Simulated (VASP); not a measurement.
# TiGeCl (P4/nmm) in VASP: single point with PBE

Aim: the single point of TiGeCl with PBE.

Program: VASP 6.6.1. These are calculated values, not measurements. Logs are shortened: lines on timing, memory, paths and dates and some standing lists are left out, and cuts for length are marked.

**1. The cell of the first run**

It takes space group P4/nmm (No. 129, tetragonal). Conventional cell: a = 3.635 Å, b = 3.635 Å, c = 8.064 Å, α = 90.00°, β = 90.00°, γ = 90.00°. Ti (site symmetry 4mm) has 4 Ge at 2.71 Å and 5 Cl at 2.79 to 2.96 Å and 4 Ti at 3.63 Å within 3.7 Å. Within 3.4 Å of Ge (site symmetry -4m2) lie 4 Ge at 2.57 Å and 4 Ti at 2.71 Å. Within 3.7 Å of Cl (site symmetry 4mm) lie 5 Ti at 2.79 to 2.96 Å and 8 Cl at 3.17 to 3.63 Å and 4 Ge at 3.59 Å.

**2. Single point, PBE**

File INCAR:

```
SYSTEM = TiGeCl
  ALGO = Normal
  EDIFF = 1E-6
  ENCUT = 500
  GGA = PE
  GGA_COMPAT = .False.
  ISIF = 2
  ISMEAR = 0
  LASPH = .True.
  LCHARG = .False.
  LREAL = .False.
  LWAVE = .False.
  NBANDS = 42
  NELM = 120
  PREC = Accurate
  SIGMA = 0.1665
```

File KPOINTS:

```
k-points
0
Gamma
  9 9 4
  0 0 0
```

File POSCAR:

```
TiGeCl
1.0
    3.6346720000      0.0000000000      0.0000000000
    0.0000000000      3.6346720000      0.0000000000
    0.0000000000      0.0000000000      8.0638830000
Ti Ge Cl
2 2 2
Direct
    0.2500000000      0.2500000000      0.2487500000
    0.7500000000      0.7500000000      0.7512500000
    0.7500000000      0.2500000000      0.0000000000
    0.2500000000      0.7500000000      0.0000000000
    0.2500000000      0.2500000000      0.6155600000
    0.7500000000      0.7500000000      0.3844400000
```

Potentials or basis: VASP PAW PBE potentials, release 64 (Ti_sv, Ge_d, Cl).

The run is started by

```bash
cat potpaw_PBE.64/Ti_sv/POTCAR potpaw_PBE.64/Ge_d/POTCAR potpaw_PBE.64/Cl/POTCAR > POTCAR
mpirun -np 1 vasp_std > vasp.out
```

OUTCAR:

```text
SYSTEM = TiGeCl
   EDIFF = 1E-6
   ENCUT = 500
   GGA = PE
   ISIF = 2
   ISMEAR = 0
   LASPH = .True.
   LREAL = .False.
   NELM = 120
   PREC = Accurate

 ion  position               nearest neighbor table
   1  0.250  0.250  0.249-   3 2.71   4 2.71   4 2.71   3 2.71   6 2.79   6 2.79   6 2.79   6 2.79

   2  0.750  0.750  0.751-   3 2.71   4 2.71   3 2.71   4 2.71   5 2.79   5 2.79   5 2.79   5 2.79

   3  0.750  0.250  0.000-   4 2.57   4 2.57   4 2.57   4 2.57   2 2.71   1 2.71   1 2.71   2 2.71

   4  0.250  0.750  0.000-   3 2.57   3 2.57   3 2.57   3 2.57   2 2.71   2 2.71   1 2.71   1 2.71

   5  0.250  0.250  0.616-   2 2.79   2 2.79   2 2.79   2 2.79
   6  0.750  0.750  0.384-   1 2.79   1 2.79   1 2.79   1 2.79

  LATTYP: Found a simple tetragonal cell.
 ALAT       =     3.6346720000
 C/A-ratio  =     2.2185999177

  Lattice vectors:

 A1 = (   3.6346720000,   0.0000000000,   0.0000000000)
 A2 = (   0.0000000000,   3.6346720000,   0.0000000000)
 A3 = (   0.0000000000,   0.0000000000,   8.0638830000)

Analysis of symmetry for initial positions (statically):
=====================================================================
 Subroutine PRICEL returns:
 Original cell was already a primitive cell.

 Routine SETGRP: Setting up the symmetry group for a
 simple tetragonal supercell.

 Subroutine GETGRP returns: Found 16 space group operations
 (whereof  4 operations were pure point group operations)
 out of a pool of 16 trial point group operations.

The static configuration has the point symmetry C_2h.
 The point group associated with its full space group is D_4h.

Analysis of symmetry for dynamics (positions and initial velocities):
=====================================================================
 Subroutine PRICEL returns:
 Original cell was already a primitive cell.

 Routine SETGRP: Setting up the symmetry group for a
 simple tetragonal supercell.

 Subroutine GETGRP returns: Found 16 space group operations
 (whereof  4 operations were pure point group operations)
 out of a pool of 16 trial point group operations.

The dynamic configuration has the point symmetry C_2h.
 The point group associated with its full space group is D_4h.

 Subroutine INISYM returns: Found 16 space group operations
 (whereof  4 operations are pure point group operations),
 and found     1 'primitive' translations

----------------------------------------------------------------------------------------

                                     Primitive cell

  volume of cell :     106.5307

  direct lattice vectors                    reciprocal lattice vectors
     3.634672000  0.000000000  0.000000000     0.275127990  0.000000000  0.000000000
     0.000000000  3.634672000  0.000000000     0.000000000  0.275127990  0.000000000
     0.000000000  0.000000000  8.063883000     0.000000000  0.000000000  0.124009736

  length of vectors
     3.634672000  3.634672000  8.063883000     0.275127990  0.275127990  0.124009736

  position of ions in fractional coordinates (direct lattice)
     0.250000000  0.250000000  0.248750000
     0.750000000  0.750000000  0.751250000
     0.750000000  0.250000000  0.000000000
     0.250000000  0.750000000  0.000000000
     0.250000000  0.250000000  0.615560000
     0.750000000  0.750000000  0.384440000

  ion indices of the primitive-cell ions
   primitive index   ion index
                 1           1
                 2           2
                 3           3
                 4           4
                 5           5
                 6           6

----------------------------------------------------------------------------------------

 KPOINTS: k-points

Automatic generation of k-mesh.
 Grid dimensions read from file:
 generate k-points for:    9    9    4

 Generating k-lattice:

  Cartesian coordinates                     Fractional coordinates (reciprocal lattice)
     0.030569777  0.000000000  0.000000000     0.111111111  0.000000000  0.000000000
     0.000000000  0.030569777  0.000000000     0.000000000  0.111111111  0.000000000
     0.000000000  0.000000000  0.031002434     0.000000000  0.000000000  0.250000000

  Length of vectors
     0.030569777  0.030569777  0.031002434

  Shift w.r.t. Gamma in fractional coordinates (k-lattice)
     0.000000000  0.000000000  0.000000000

 Subroutine IBZKPT returns following result:
 ===========================================

 Found     45 irreducible k-points:

 Following reciprocal coordinates:
            Coordinates               Weight
  0.000000  0.000000  0.000000      1.000000
  0.111111  0.000000  0.000000      4.000000
  0.222222  0.000000  0.000000      4.000000
  0.333333  0.000000  0.000000      4.000000
  0.444444  0.000000  0.000000      4.000000
  0.111111  0.111111  0.000000      4.000000
[... 16 lines left out ...]
  0.333333  0.111111  0.250000     16.000000
  0.444444  0.111111  0.250000     16.000000
 [... further k-points ...]
   k-points           NKPTS =     45   k-points in BZ     NKDIM =     45   number of bands    NBANDS=     42
   number of dos      NEDOS =    301   number of ions     NIONS =      6
   total plane-waves  NPLWV =  47040
   dimension x,y,z NGX =    28 NGY =   28 NGZ =   60
   dimension x,y,z NGXF=    56 NGYF=   56 NGZF=  120
   ions per type =               2   2   2
   NGX,Y,Z   is equivalent  to a cutoff of  12.81, 12.81, 12.37 a.u.
   NGXF,Y,Z  is equivalent  to a cutoff of  25.61, 25.61, 24.74 a.u.
 SYSTEM =  TiGeCl
   PREC   = accura    normal or accurate (medium, high low for compatibility)
   ISTART =      0    job   : 0-new  1-cont  2-samecut
   ICHARG =      2    charge: 1-file 2-atom 10-const
   ISPIN  =      1    spin polarized calculation?
   LNONCOLLINEAR =      F non collinear calculations
   LSORBIT =      F    spin-orbit coupling
   LASPH  =      T    aspherical Exc in radial PAW
   ENCUT  =  500.0 eV  36.75 Ry    6.06 a.u.   6.63  6.63 14.70*2*pi/ulx,y,z
   NELM   =    120;   NELMIN=  2; NELMDL= -5     # of ELM steps
   EDIFF  = 0.1E-05   stopping-criterion for ELM
   LREAL  =      F    real-space projection
   EDIFFG = 0.1E-04   stopping-criterion for IOM
   NSW    =      0    number of steps for IOM
   IBRION =     -1    ionic relax: 0-MD 1-quasi-New 2-CG
   NFREE  =      0    steps in history (QN), initial steepest desc. (CG)
   ISIF   =      2    stress and relaxation
   ISYM   =      2    0-nonsym 1-usesym 2-fastsym
   POTIM  = 0.5000    time-step for ionic-motion
   TEBEG  =    0.0;   TEEND  =   0.0 temperature during run
   PSTRESS=    0.0 pullay stress
   NELECT =      66.0000    total number of electrons
   NUPDOWN=      -1.0000    fix difference up-down
   EMIN   =  10.00;   EMAX   =-10.00  energy-range for DOS
   EFERMI =   0.00;   METHOD = LEGACY
   ISMEAR =     0;   SIGMA  =   0.17  broadening in eV -4-tet -1-fermi 0-gaus
   EFERMI_NEDOS =   21; number of points for ismear=-14 and -15
   IALGO  =     38    algorithm
   IMIX   =      4    mixing-type and parameters
     AMIX     =   0.40;   BMIX     =  1.00
     AMIX_MAG =   1.60;   BMIX_MAG =  1.00
  volume/ion in A,a.u.               =      17.76       119.82
  Fermi-wavevector in a.u.,A,eV,Ry     =   1.395612  2.637324 26.500501  1.947732
  Thomas-Fermi vector in A             =   2.519047
   LORBIT       =      0    0 simple, 1 ext, 2 COOP (PROOUT), +10 PAW based schemes
   GGA     = PE    functional components
   LHFCALC =     F    Hartree Fock is set to
   AEXX    =    0.0000 exact exchange contribution
   IVDW    =     0    specifies the selected vdW correction
   LEPSILON=     F    determine dielectric tensor
   LRPA    =     F    only Hartree local field effects (RPA)
 non-spin polarized calculation
 Gauss-broadening in eV      SIGMA  =   0.17
  energy-cutoff  :      500.00
  volume of cell :      106.53
 maximum number of plane-waves:      2734
 NGX is ok and might be reduce to    28

 number of electron      66.0000033 magnetization

 Free energy of the ion-electron system (eV)
  ---------------------------------------------------
  ext. energy  EPLUGINS =         0.00000000
  ---------------------------------------------------
  free energy    TOTEN  =       -32.16061803 eV

  energy without entropy =      -32.08646218  energy(sigma->0) =      -32.12354011

 E-fermi :   8.0832     XC(G=0): -10.9655

 val. band max:        8.0795463859   @ k =   0.1111   0.1111   0.0000
 cond. band min:       8.0900606707   @ k =   0.3333   0.2222   0.2500
 fundamental gap:      0.0105142848
 Fermi energy:         8.0831521771

 k-point     1 :       0.0000    0.0000    0.0000
  band No.  band energies     occupation
      1     -49.7655      2.00000
      2     -49.7653      2.00000
      3     -26.0760      2.00000
      4     -26.0760      2.00000
      5     -26.0760      2.00000
      6     -26.0760      2.00000
[... 34 lines left out ...]
     41      10.1060      0.00000
     42      10.3778      0.00000

 k-point     2 :       0.1111    0.0000    0.0000
  band No.  band energies     occupation
      1     -49.7652      2.00000
      2     -49.7650      2.00000
      3     -26.0810      2.00000
      4     -26.0809      2.00000
      5     -26.0756      2.00000
      6     -26.0755      2.00000
[... 34 lines left out ...]
     41      10.0729      0.00000
     42      10.5900      0.00000

 k-point     3 :       0.2222    0.0000    0.0000
  band No.  band energies     occupation
      1     -49.7645      2.00000
      2     -49.7644      2.00000
      3     -26.0934      2.00000
      4     -26.0934      2.00000
      5     -26.0745      2.00000
      6     -26.0744      2.00000
[... 34 lines left out ...]
     41      10.0520      0.00000
     42      11.1156      0.00000

 k-point     4 :       0.3333    0.0000    0.0000
  band No.  band energies     occupation
      1     -49.7637      2.00000
      2     -49.7636      2.00000
      3     -26.1075      2.00000
      4     -26.1075      2.00000
      5     -26.0732      2.00000
      6     -26.0731      2.00000
[... 844 lines left out ...]
     41      11.0209      0.00000
     42      11.3827      0.00000

 k-point    23 :       0.3333    0.1111    0.2500
  band No.  band energies     occupation
      1     -49.7634      2.00000
      2     -49.7633      2.00000
      3     -26.1069      2.00000
      4     -26.1068      2.00000
      5     -26.0779      2.00000
      6     -26.0778      2.00000
[... 34 lines left out ...]
     41      10.8061      0.00000
     42      11.1509      0.00000

 k-point    24 :       0.4444    0.1111    0.2500
  band No.  band energies     occupation
      1     -49.7629      2.00000
      2     -49.7628      2.00000
      3     -26.1160      2.00000
      4     -26.1159      2.00000
      5     -26.0770      2.00000
      6     -26.0769      2.00000
[... 34 lines left out ...]
     41       9.8405      0.00000
     42      10.3915      0.00000

 [... further k-points ...]

------------------------ aborting loop because EDIFF is reached ----------------------------------------

  FORCE on cell =-STRESS in cart. coord.  units (eV):
  Direction    XX          YY          ZZ          XY          YZ          ZX
  --------------------------------------------------------------------------------------
  -------------------------------------------------------------------------------------
  Total       -0.4701973     -0.4701973     -0.6214859     -0.0000000      0.0000000     -0.0000000
  in kB       -7.0715735     -7.0715735     -9.3468908     -0.0000000      0.0000000     -0.0000000
  external PRESSURE =      -7.8300126 kB  Pullay stress =       0.0000000 kB

 VOLUME and BASIS-vectors are now :
 -----------------------------------------------------------------------------
  energy-cutoff  :      500.00
  volume of cell :      106.53
      direct lattice vectors                 reciprocal lattice vectors
     3.634672000  0.000000000  0.000000000     0.275127990  0.000000000  0.000000000
     0.000000000  3.634672000  0.000000000     0.000000000  0.275127990  0.000000000
     0.000000000  0.000000000  8.063883000     0.000000000  0.000000000  0.124009736

 POSITION                                       TOTAL-FORCE (eV/Angst)
 -----------------------------------------------------------------------------------
      0.90867      0.90867      2.00589         0.000000     -0.000000     -0.365805
      2.72600      2.72600      6.05799        -0.000000      0.000000      0.365805
      2.72600      0.90867      0.00000        -0.000000     -0.000000      0.000000
      0.90867      2.72600      0.00000         0.000000      0.000000     -0.000000
      0.90867      0.90867      4.96380         0.000000     -0.000000      0.298312
      2.72600      2.72600      3.10008        -0.000000     -0.000000     -0.298312
 -----------------------------------------------------------------------------------
    total drift:                                0.000000      0.000000     -0.000000

  FREE ENERGIE OF THE ION-ELECTRON SYSTEM (eV)
  ---------------------------------------------------
  free  energy   TOTEN  =       -32.1606180337 eV

  energy  without entropy=      -32.0864621786  energy(sigma->0) =      -32.12354011
```

Wall time 69 s (1 thread of Intel Xeon 8481C, shared host); peak memory 0.32 GiB.

What came out:

```yaml
Free_energy: -32.1606 eV
Pressure: -0.8 GPa
Largest_force: 0.366 eV/Å
Band_gap_on_the_k_mesh: zero (bands 33 and 34 overlap by 1.19 eV)
```

Forces in eV/Å, atoms in the order of the input:
```
Ti   0.000  0.000 -0.366
Ti   0.000  0.000  0.366
Ge   0.000  0.000  0.000
Ge   0.000  0.000  0.000
Cl   0.000  0.000  0.298
Cl   0.000  0.000 -0.298
```
